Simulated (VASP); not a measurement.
Here is a VASP 6.6.1 calculation.

INCAR

```
ALGO = Normal
EDIFF = 1E-6
ENCUT = 520
GGA = PE
GGA_COMPAT = False
ISIF = 2
ISMEAR = 0
IVDW = 12
LASPH = True
LCHARG = False
LREAL = Auto
LWAVE = False
NBANDS = 385
NCORE = 4
NELM = 120
NELMDL = -8
PREC = Accurate
SIGMA = 0.03
```

File KPOINTS:

```
k-points
0
Gamma
  1 1 1
```

Contents of POSCAR:

```
Zn36H9C3NO36
1.0
    9.7500000000      0.0000000000      0.0000000000
    0.0000000000     10.4140000000      0.0000000000
    0.0000000000      0.0000000000     22.0673593120
Zn O N C H
36 36 1 3 9
Direct
    0.1666666700      0.0000000000      0.1132895000
    0.0000000000      0.2500000000      0.1558045100
   -0.0009009500      0.0021483700      0.2428002600
    0.1661537400      0.2535515000      0.2819184200
    0.1663341600      0.0006281700      0.3734184900
    0.0002844000      0.2739247300      0.3980620500
    0.1666666700      0.5000000000      0.1132895000
    0.0000000000      0.7500000000      0.1558045100
   -0.0001664500      0.5036624100      0.2428366600
    0.1697391500      0.7537391200      0.2843111300
    0.1672703200      0.5054558600      0.3734531500
    0.0019702400      0.7717045900      0.3968863300
    0.5000000000      0.0000000000      0.1132895000
    0.3333333300      0.2500000000      0.1558045100
    0.3331848100      0.0019655900      0.2429154200
    0.5004257900      0.2533126700      0.2819381200
    0.4994343800      0.0006727400      0.3736892700
    0.3330763900      0.2683713000      0.3966100700
    0.5000000000      0.5000000000      0.1132895000
    0.3333333300      0.7500000000      0.1558045100
    0.3333556700      0.5027055200      0.2426658700
    0.4972551500      0.7539700100      0.2840717100
    0.4993274600      0.5050109400      0.3732392700
    0.3348792700      0.7642475600      0.4144617000
    0.8333333300      0.0000000000      0.1132895000
    0.6666666700      0.2500000000      0.1558045100
    0.6672634000      0.0021280300      0.2428127000
    0.8333008100      0.2541746400      0.2824365100
    0.8329525400      0.0036723200      0.3756316600
    0.6660936200      0.2740249200      0.3980248800
    0.8333333300      0.5000000000      0.1132895000
    0.6666666700      0.7500000000      0.1558045100
    0.6669805100      0.5036083300      0.2428367100
    0.8335430200      0.7541175300      0.2816381100
    0.8334831100      0.5039953400      0.3750614000
    0.6659240300      0.7716379100      0.3966942800
    0.1666666700      0.1885000000      0.1132895000
    0.0000000000      0.4385000000      0.1558045100
   -0.0006872700      0.1919739100      0.2427389100
    0.1664720400      0.4435930400      0.2847512500
    0.1646776900      0.1922239700      0.3696978600
    0.0012735400      0.4494308700      0.4144225000
    0.1666666700      0.6885000000      0.1132895000
    0.0000000000      0.9385000000      0.1558045100
    0.0017407600      0.6929904700      0.2432674100
    0.1658472100      0.9437588800      0.2840784600
    0.1708517700      0.6950109100      0.3713373300
   -0.0000307000      0.9469683300      0.4143862700
    0.5000000000      0.1885000000      0.1132895000
    0.3333333300      0.4385000000      0.1558045100
    0.3332687200      0.1919651100      0.2428332600
    0.5002201000      0.4433414700      0.2846608400
    0.5016172700      0.1921705000      0.3697711100
    0.3330761100      0.4442091800      0.4126242200
    0.5000000000      0.6885000000      0.1132895000
    0.3333333300      0.9385000000      0.1558045100
    0.3334180600      0.6916907800      0.2425118500
    0.5005646000      0.9439434600      0.2842205500
    0.4974739500      0.6945867300      0.3709726000
    0.3326460800      0.9478726300      0.4109784100
    0.8333333300      0.1885000000      0.1132895000
    0.6666666700      0.4385000000      0.1558045100
    0.6673177300      0.1919663600      0.2427310700
    0.8334106700      0.4442153600      0.2853541700
    0.8331830700      0.1941170400      0.3707456800
    0.6655343000      0.4494399700      0.4141794400
    0.8333333300      0.6885000000      0.1132895000
    0.6666666700      0.9385000000      0.1558045100
    0.6653203800      0.6929541900      0.2432417400
    0.8331663400      0.9441487800      0.2856948500
    0.8339680800      0.6937396100      0.3698604400
    0.6659761000      0.9467381000      0.4145393800
    0.3381089800      0.7207394100      0.5078847600
    0.1965481300      0.6894113700      0.5266210400
    0.4302411400      0.6127195200      0.5230325800
    0.3846399900      0.8387937600      0.5389817000
    0.1615857600      0.6028183100      0.5028781700
    0.1916600000      0.6723727400      0.5759710400
    0.1287893100      0.7703464300      0.5154759700
    0.3960703900      0.5264781100      0.4988302800
    0.4304888600      0.5958089200      0.5724366300
    0.5350915600      0.6354073200      0.5085375100
    0.3181872000      0.9189448700      0.5259851800
    0.4893056500      0.8619821800      0.5243980200
    0.3829269800      0.8248035900      0.5885611500
```

Potentials or basis: VASP PAW PBE potentials, release 64 (Zn, O, N, C, H).

Command:

```bash
$ cat potpaw_PBE.64/Zn/POTCAR potpaw_PBE.64/O/POTCAR potpaw_PBE.64/N/POTCAR potpaw_PBE.64/C/POTCAR potpaw_PBE.64/H/POTCAR > POTCAR
$ mpirun -np 4 vasp_gam > vasp.out
```

**Question.** Predict the largest force.

**Answer.** 1.580 eV/Å.

**Question.** Predict the band gap on the k mesh.

**Answer.** 0.70 eV.

**Question.** What does it give for the dispersion energy per atom?

**Answer.** -0.154 eV.

Forces in eV/Å, atoms in the order of the input:
```
Zn   0.008  1.117  1.102
Zn  -0.007 -0.802 -0.663
Zn  -0.002 -0.002 -0.027
Zn  -0.002  0.000  0.020
Zn  -0.009  0.006 -0.032
Zn   0.001 -0.041  0.036
Zn   0.001  1.146  1.088
Zn   0.043 -0.804 -0.592
Zn  -0.003 -0.008 -0.029
Zn  -0.002 -0.002  0.009
Zn  -0.009 -0.006 -0.035
Zn  -0.001 -0.039  0.031
Zn  -0.009  1.116  1.102
Zn   0.000 -0.807 -0.658
Zn   0.006  0.008 -0.034
Zn   0.003 -0.003  0.019
Zn   0.010  0.000 -0.033
Zn   0.001 -0.037  0.035
Zn  -0.001  1.145  1.088
Zn  -0.002 -0.792 -0.628
Zn   0.000 -0.005 -0.026
Zn   0.004 -0.007  0.011
Zn   0.003 -0.003 -0.030
Zn   0.003 -0.047  0.059
Zn   0.001  1.127  1.084
Zn   0.007 -0.802 -0.663
Zn   0.001  0.002 -0.027
Zn   0.002 -0.001  0.027
Zn   0.001  0.001 -0.030
Zn  -0.002 -0.058  0.031
Zn   0.001  1.123  1.089
Zn  -0.038 -0.804 -0.595
Zn  -0.002 -0.007 -0.027
Zn   0.000 -0.003  0.022
Zn   0.000  0.001 -0.032
Zn   0.008 -0.033  0.037
O   -0.001 -0.509  0.073
O   -0.008  0.206 -0.576
O   -0.001 -0.002 -0.017
O    0.004  0.007  0.038
O   -0.006 -0.042 -0.021
O    0.005  0.067  0.092
O   -0.011 -0.534  0.051
O   -0.029  0.195 -0.629
O    0.010  0.005 -0.011
O   -0.002  0.008  0.036
O    0.029 -0.015 -0.016
O   -0.001  0.071  0.088
O    0.002 -0.510  0.073
O    0.001  0.178 -0.620
O   -0.004 -0.004 -0.018
O   -0.002  0.011  0.039
O    0.007 -0.033 -0.017
O    0.000  0.065  0.086
O    0.014 -0.535  0.051
O    0.002  0.203 -0.642
O   -0.002  0.000 -0.017
O    0.000  0.010  0.043
O   -0.036 -0.018 -0.017
O   -0.002  0.045  0.071
O   -0.001 -0.514  0.064
O    0.009  0.207 -0.580
O    0.002 -0.004 -0.021
O    0.000  0.010  0.040
O   -0.003 -0.027 -0.018
O   -0.002  0.071  0.090
O    0.001 -0.523  0.088
O    0.024  0.196 -0.629
O   -0.005  0.004 -0.014
O    0.002  0.014  0.041
O   -0.005 -0.037 -0.020
O    0.001  0.070  0.085
N   -0.003 -0.008 -0.023
C   -0.031 -0.013 -0.005
C    0.026 -0.025  0.017
C    0.002  0.029  0.002
H   -0.009 -0.017 -0.011
H   -0.002 -0.001  0.016
H   -0.011  0.015  0.001
H   -0.009 -0.017 -0.022
H    0.001  0.002  0.019
H    0.019 -0.002 -0.009
H   -0.008  0.016 -0.001
H    0.016  0.006 -0.002
H   -0.002 -0.002  0.020
```

Caveat: the k points lie up to 0.64 Å⁻¹ apart.

The PBE+D3(BJ) single point behind this (85 atoms in its input) took 21 min on 4 MPI ranks of AMD EPYC 7R43 (Zen 3). The host was shared with other jobs.
